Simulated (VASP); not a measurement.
**BaTiO3: single point with PBEsol**

BaTiO3:

```xyz
5
Lattice="3.9855 0.0000 0.0000 0.0000 2.8369 2.8451 0.0000 -2.8369 2.8451" Properties=species:S:1:pos:R:3 pbc="T T T"
Ba    0.0000    0.0000    0.0000
Ti    1.9928    0.0000    2.9157
O     1.9928    1.3804    4.2594
O     1.9928   -1.3804    4.2594
O     0.0000    0.0000    2.7735
```

```json
{
  "Program": "VASP 6.6.1",
  "Task": "single point",
  "Functional": "PBEsol",
  "Potentials or basis": "VASP PAW PBE potentials, release 64 (Ba_sv, Ti_sv, O)",
  "Cutoff": "600 eV",
  "k mesh": "11 × 11 × 11",
  "Occupations": "gaussian, width 0.1 eV",
  "Spin": "no spin polarisation",
  "Dipole correction": "no",
  "Further INCAR settings": "ALGO = Normal; EDIFF = 1e-06; NBANDS = 28"
}
```

```json
{
 "Pressure": "-2.3 GPa",
 "Largest force": "0.279 eV/Å",
 "Band gap on the k mesh": "1.84 eV (least direct gap 2.01 eV)"
}
```

Forces on the atoms (eV/Å):
```
Ba   0.000  0.000  0.154
Ti   0.000  0.000  0.182
O    0.000 -0.011 -0.279
O    0.000  0.011 -0.279
O    0.000  0.000  0.221
```

Stress tensor (GPa, compression positive):
```
-2.15  0.00  0.00
 0.00 -2.01  0.00
 0.00  0.00 -2.64
```

Levels at points of the mesh, in eV from the valence-band top:
| k point | band 18 | band 19 | band 20 | band 21 | band 22 | band 23 |
| --- | --- | --- | --- | --- | --- | --- |
| (0.00, 0.00, 0.00) | -0.33 | -0.22 | -0.17 | 1.84 | 1.90 | 2.06 |

It took 5.4 min on 1 thread of Oxide Virtual Turin-like Processor (shared host), peak memory 0.51 GiB.

Caveat: the PAW data sets were made with another functional, which shifts forces and pressure a little; spin-orbit coupling is left out, which moves the levels of the heavy elements. A k mesh can miss the band edges.
